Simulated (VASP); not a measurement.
The system is BiSbS4.

```xyz
6
Lattice="3.8810 0.0000 0.0000 -1.9405 3.3610 0.0000 0.0000 0.0000 11.1238" Properties=species:S:1:pos:R:3 pbc="T T T"
Sb    0.0000    2.2407    5.5619
Bi    0.0000    0.0000    0.0000
S     0.0000    2.2407    1.6970
S     0.0000    0.0000    3.9498
S     0.0000    0.0000    7.1740
S     0.0000    2.2407    9.4268
```

The cell was generated, and may not be a known phase.

* Program: VASP 6.6.1
* Task: relaxation of cell and atoms
* Functional: PBE
* Potentials or basis: VASP PAW PBE potentials, release 64 (Sb, Bi_d, S)
* Cutoff: 500 eV
* k mesh: 12 × 12 × 4
* Occupations: gaussian, width 0.1 eV
* Spin: no spin polarisation

At the start: pressure -0.2 GPa; volume 24.18 Å³/atom.

Question: How do energy, volume and symmetry change on relaxing?

Answer: Over 9 steps the energy falls by 2.9 meV/atom and the volume is 23.88 Å³/atom (-1.2 %); space group P-6m2 (No. 187, to 0.1 Å) before and after.

The path:
```tsv
step	energy change (eV)	largest force (eV/Å)	pressure (GPa)	volume (Å³)
1	0.0000	0.0806	-0.19	145.10
2	-0.0082	0.0620	-0.13	144.48
3	-0.0171	0.0107	0.04	143.13
4	-0.0172	0.0225	0.06	142.95
5	-0.0172	0.0195	0.06	143.00
6	-0.0173	0.0231	-0.05	143.27
7	-0.0173	0.0231	-0.05	143.27
8	-0.0174	0.0139	-0.03	143.28
9	-0.0174	0.0093	-0.01	143.30
```

Final structure:
```
CELL_PARAMETERS angstrom
3.82034 0.00000 0.00000
-1.91017 3.30852 0.00000
0.00000 0.00000 11.33742
ATOMIC_POSITIONS crystal
Sb 0.33333 0.66667 0.50000
Bi 0.00000 0.00000 0.00000
S 0.33333 0.66667 0.15289
S 0.00000 0.00000 0.35434
S 0.00000 0.00000 0.64566
S 0.33333 0.66667 0.84711
```

Run time: the PBE cell relaxation behind this (6 atoms in its input) took 21 min on one MPI rank of virtual AMD Turin. Command: `mpirun -np 1 vasp_std > vasp.out`. The host was shared with other jobs.
